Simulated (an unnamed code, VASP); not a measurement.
# W in VASP and in the unnamed code

```
CELL_PARAMETERS angstrom
-1.59000 1.59000 1.59000
1.59000 -1.59000 1.59000
1.59000 1.59000 -1.59000
ATOMIC_POSITIONS crystal
W 0.00000 0.00000 0.00000
```

Alike in both runs: task relaxation of cell and atoms; functional PBE; k mesh 32 × 32 × 32; occupations gaussian, width 0.1 eV; no spin polarisation.

|  | VASP | unnamed code |
| --- | --- | --- |
| version | VASP 6.6.1 | unnamed code |
| potentials or method | VASP PAW PBE potentials, release 64 (W_sv) | scalar-relativistic, plane waves, PAW |
| plane-wave cutoff (eV) | 600 | 420 |
| valence electrons in the cell | 14 | 14 |

The unnamed code gave:

```
gap on the k mesh at the Fermi level, each at its own relaxed structure (eV)  : none
relaxed volume (Å³/atom)                                                      : 16.14
relaxed length of the cell vector where the two differ most in proportion (Å) : 2.757
```

Which values does VASP return?

gap on the k mesh at the Fermi level, each at its own relaxed structure (eV): none; relaxed volume (Å³/atom): 16.17; relaxed length of the cell vector where the two differ most in proportion (Å): 2.759.

A gap of «none» marks a metal or a gap that the smearing closes.

Neither program's run includes spin-orbit coupling.

How long it took:

|  | VASP | unnamed code |
| --- | --- | --- |
| wall time | not given | 11 s |
| run on | 1 core | 2 threads |
| processor | Intel Xeon 6975P-C (Granite Rapids) | Intel Xeon 6975P-C (Granite Rapids) |
| launch command | `mpirun -np 1 vasp_std > vasp.out` | `dft run input.yaml --threads 2 --pin off --max-ram 6144MiB --backend cpu --events-out ev --progress --plain --runs-dir out` |

Each run was timed once on a host shared with other jobs, which can slow it. The unnamed code's time covers its whole relaxation, of 4 steps. The unnamed code was a development build.
